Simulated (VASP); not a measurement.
# Ti (P6_3/mmc) in VASP: single point with PBE+D3(BJ)

Aim: the single point of Ti with PBE+D3(BJ).

Program: VASP 6.6.1. These are calculated values, not measurements. Logs are shortened: lines on timing, memory, paths and dates and some standing lists are left out, and cuts for length are marked.

## Step 1: The cell of the first run

The structure is hexagonal, space group P6_3/mmc (No. 194). The conventional cell has a = 2.886 Å, b = 2.886 Å, c = 4.574 Å, α = 90.00°, β = 90.00°, γ = 120.00°. Ti (site symmetry -6m2) has 12 Ti at 2.83 to 2.89 Å within 3.7 Å.

## Step 2: Single point, PBE+D3(BJ)

The input, INCAR:

```
SYSTEM = Ti
  ALGO = Normal
  EDIFF = 1E-6
  ENCUT = 500
  GGA = PE
  GGA_COMPAT = .False.
  ISIF = 2
  ISMEAR = 0
  IVDW = 12
  LASPH = .True.
  LCHARG = .False.
  LREAL = .False.
  LWAVE = .False.
  NBANDS = 19
  NELM = 120
  PREC = Accurate
  SIGMA = 0.1
```

The input, KPOINTS:

```
k-points
0
Gamma
  18 18 10
  0 0 0
```

The input, POSCAR:

```
Ti
1.0
    2.8863074603      0.0000000000      0.0000000000
   -1.4431537302      2.4996155838      0.0000000000
    0.0000000000      0.0000000000      4.5742046654
Ti
2
Direct
    0.3333333333      0.6666666667      0.2500000000
    0.6666666667      0.3333333333      0.7500000000
```

Potentials or basis: VASP PAW PBE potentials, release 64 (Ti_sv).

On the command line:

```bash
cat potpaw_PBE.64/Ti_sv/POTCAR > POTCAR
mpirun -np 1 vasp_std > vasp.out
```

OUTCAR:

```text
SYSTEM = Ti
   EDIFF = 1E-6
   ENCUT = 500
   GGA = PE
   ISIF = 2
   ISMEAR = 0
   IVDW = 12
   LASPH = .True.
   LREAL = .False.
   NELM = 120
   PREC = Accurate
 IVDW          = 12

 ion  position               nearest neighbor table
   1  0.333  0.667  0.250-   2 2.83   2 2.83   2 2.83   2 2.83   2 2.83   2 2.83
   2  0.667  0.333  0.750-   1 2.83   1 2.83   1 2.83   1 2.83   1 2.83   1 2.83

  LATTYP: Found a hexagonal cell.
 ALAT       =     2.8863074603
 C/A-ratio  =     1.5847946653

  Lattice vectors:

 A1 = (   2.8863074603,   0.0000000000,   0.0000000000)
 A2 = (  -1.4431537302,   2.4996155838,   0.0000000000)
 A3 = (   0.0000000000,   0.0000000000,   4.5742046654)

Analysis of symmetry for initial positions (statically):
=====================================================================
 Subroutine PRICEL returns:
 Original cell was already a primitive cell.

 Routine SETGRP: Setting up the symmetry group for a
 hexagonal supercell.

 Subroutine GETGRP returns: Found 24 space group operations
 (whereof 12 operations were pure point group operations)
 out of a pool of 24 trial point group operations.

The static configuration has the point symmetry D_3d.
 The point group associated with its full space group is D_6h.

Analysis of symmetry for dynamics (positions and initial velocities):
=====================================================================
 Subroutine PRICEL returns:
 Original cell was already a primitive cell.

 Routine SETGRP: Setting up the symmetry group for a
 hexagonal supercell.

 Subroutine GETGRP returns: Found 24 space group operations
 (whereof 12 operations were pure point group operations)
 out of a pool of 24 trial point group operations.

The dynamic configuration has the point symmetry D_3d.
 The point group associated with its full space group is D_6h.

 Subroutine INISYM returns: Found 24 space group operations
 (whereof 12 operations are pure point group operations),
 and found     1 'primitive' translations

----------------------------------------------------------------------------------------

                                     Primitive cell

  volume of cell :      33.0013

  direct lattice vectors                    reciprocal lattice vectors
     2.886307460  0.000000000  0.000000000     0.346463436  0.200030758  0.000000000
    -1.443153730  2.499615584  0.000000000     0.000000000  0.400061516  0.000000000
     0.000000000  0.000000000  4.574204665     0.000000000  0.000000000  0.218617240
[... 83 lines left out ...]
   NELM   =    120;   NELMIN=  2; NELMDL= -5     # of ELM steps
   EDIFF  = 0.1E-05   stopping-criterion for ELM
   LREAL  =      F    real-space projection
   EDIFFG = 0.1E-04   stopping-criterion for IOM
   NSW    =      0    number of steps for IOM
   IBRION =     -1    ionic relax: 0-MD 1-quasi-New 2-CG
   NFREE  =      0    steps in history (QN), initial steepest desc. (CG)
   ISIF   =      2    stress and relaxation
   ISYM   =      2    0-nonsym 1-usesym 2-fastsym
   POTIM  = 0.5000    time-step for ionic-motion
   TEBEG  =    0.0;   TEEND  =   0.0 temperature during run
   PSTRESS=    0.0 pullay stress
   NELECT =      24.0000    total number of electrons
   NUPDOWN=      -1.0000    fix difference up-down
   EMIN   =  10.00;   EMAX   =-10.00  energy-range for DOS
   EFERMI =   0.00;   METHOD = LEGACY
   ISMEAR =     0;   SIGMA  =   0.10  broadening in eV -4-tet -1-fermi 0-gaus
   EFERMI_NEDOS =   21; number of points for ismear=-14 and -15
   IALGO  =     38    algorithm
   IMIX   =      4    mixing-type and parameters
     AMIX     =   0.40;   BMIX     =  1.00
     AMIX_MAG =   1.60;   BMIX_MAG =  1.00
  volume/ion in A,a.u.               =      16.50       111.35
  Fermi-wavevector in a.u.,A,eV,Ry     =   1.472204  2.782063 29.489074  2.167386
  Thomas-Fermi vector in A             =   2.587247
   LORBIT       =      0    0 simple, 1 ext, 2 COOP (PROOUT), +10 PAW based schemes
   GGA     = PE    functional components
   LHFCALC =     F    Hartree Fock is set to
   AEXX    =    0.0000 exact exchange contribution
   IVDW    =    12    specifies the selected vdW correction
   LEPSILON=     F    determine dielectric tensor
   LRPA    =     F    only Hartree local field effects (RPA)
 non-spin polarized calculation
 Gauss-broadening in eV      SIGMA  =   0.10
  energy-cutoff  :      500.00
  volume of cell :       33.00
 maximum number of plane-waves:       849
 NGX is ok and might be reduce to    24

 number of electron      24.0000001 magnetization

 Free energy of the ion-electron system (eV)
  ---------------------------------------------------
  ext. energy  EPLUGINS =         0.00000000
  ---------------------------------------------------
  free energy    TOTEN  =       -15.64534696 eV

  energy without entropy =      -15.63641338  energy(sigma->0) =      -15.64088017

 E-fermi :   8.8992     XC(G=0): -11.7413

 val. band max:        8.8846809177   @ k =   0.3333   0.1667   0.4000
 cond. band min:       8.9020742505   @ k =   0.0556  -0.0000   0.5000
 fundamental gap:      0.0173933328
 Fermi energy:         8.8991660102

 k-point     1 :       0.0000    0.0000    0.0000
  band No.  band energies     occupation
      1     -47.8884      2.00000
      2     -47.7207      2.00000
      3     -24.5370      2.00000
      4     -23.7853      2.00000
      5     -23.7853      2.00000
      6     -23.7035      2.00000
[... 505 lines left out ...]
      6     -23.9813      2.00000
[... 11 lines left out ...]
     18      12.5998      0.00000
     19      13.4002      0.00000

 [... further k-points ...]

------------------------ aborting loop because EDIFF is reached ----------------------------------------

 Edisp (eV)   -1.26936

 E8    (eV) :    -0.6028

  FORCE on cell =-STRESS in cart. coord.  units (eV):
  Direction    XX          YY          ZZ          XY          YZ          ZX
  --------------------------------------------------------------------------------------
  -------------------------------------------------------------------------------------
  Total      -0.06615    -0.06615    -0.07290     0.00000     0.00000    -0.00000
  in kB      -3.21168    -3.21168    -3.53931     0.00000     0.00000    -0.00000
  external pressure =       -3.32 kB  Pullay stress =        0.00 kB

 VOLUME and BASIS-vectors are now :
 -----------------------------------------------------------------------------
  energy-cutoff  :      500.00
  volume of cell :       33.00
      direct lattice vectors                 reciprocal lattice vectors
     2.886307460  0.000000000  0.000000000     0.346463436  0.200030758  0.000000000
    -1.443153730  2.499615584  0.000000000     0.000000000  0.400061516  0.000000000
     0.000000000  0.000000000  4.574204665     0.000000000  0.000000000  0.218617240

 POSITION                                       TOTAL-FORCE (eV/Angst)
 -----------------------------------------------------------------------------------
     -0.00000      1.66641      1.14355         0.000000      0.000000      0.000000
      1.44315      0.83321      3.43065        -0.000000     -0.000000      0.000000
 -----------------------------------------------------------------------------------
    total drift:                               -0.000000      0.000000     -0.000000

  FREE ENERGIE OF THE ION-ELECTRON SYSTEM (eV)
  ---------------------------------------------------
  free  energy   TOTEN  =       -16.9147045442 eV

  energy  without entropy=      -16.9057709667  energy(sigma->0) =      -16.91023776
```

OSZICAR:

```text
N       E                     dE             d eps       ncg     rms          rms(c)
DAV:   1     0.260295747741E+03    0.26030E+03   -0.12854E+04  8468   0.155E+03
DAV:   2     0.122570053225E+02   -0.24804E+03   -0.24387E+03  8689   0.435E+02
DAV:   3    -0.163217679378E+02   -0.28579E+02   -0.28239E+02 15670   0.123E+02
DAV:   4    -0.175017751341E+02   -0.11800E+01   -0.11775E+01  9751   0.254E+01
DAV:   5    -0.175534425109E+02   -0.51667E-01   -0.51660E-01 12277   0.389E+00    0.125E+01
DAV:   6    -0.156348344964E+02    0.19186E+01   -0.67607E+00  9766   0.267E+01    0.328E+00
DAV:   7    -0.156214615241E+02    0.13373E-01   -0.71085E-01 12767   0.636E+00    0.211E+00
DAV:   8    -0.156531979826E+02   -0.31736E-01   -0.21498E-01  9103   0.528E+00    0.776E-01
DAV:   9    -0.156448584239E+02    0.83396E-02   -0.44735E-02  9419   0.225E+00    0.752E-02
DAV:  10    -0.156453451679E+02   -0.48674E-03   -0.36592E-03 12044   0.359E-01    0.743E-02
DAV:  11    -0.156453611996E+02   -0.16032E-04   -0.10223E-04 10966   0.740E-02    0.405E-02
DAV:  12    -0.156453472168E+02    0.13983E-04   -0.45182E-05  9384   0.610E-02    0.196E-03
DAV:  13    -0.156453469614E+02    0.25540E-06   -0.10879E-06  6189   0.110E-02
   1 F= -.16914705E+02 E0= -.16910238E+02  d E =-.893358E-02
```

It took 94 s on 1 thread of Intel Xeon 8481C, shared host; peak memory 0.24 GiB.

What came out:

| Quantity | Value |
| --- | --- |
| Free energy | -16.9147 eV |
| Pressure | -0.3 GPa |
| Band gap on the k mesh | zero (bands 12 and 13 overlap by 1.13 eV) |
| Dispersion energy per atom | -0.635 eV |

Levels at points of the mesh, in eV from the Fermi level:
```csv
k point,band 10,band 11,band 12,band 13,band 14,band 15
"(0.00, 0.00, 0.00)",-2.83,0.79,0.79,0.90,0.91,1.33
"(0.50, 0.00, 0.00)",-2.32,-1.99,-0.58,0.48,0.66,1.24
"(0.00, 0.00, 0.50)",-4.41,0.07,0.07,0.69,0.69,0.69
"(0.50, 0.00, 0.50)",-2.69,-0.89,-0.89,1.46,1.46,1.82
```
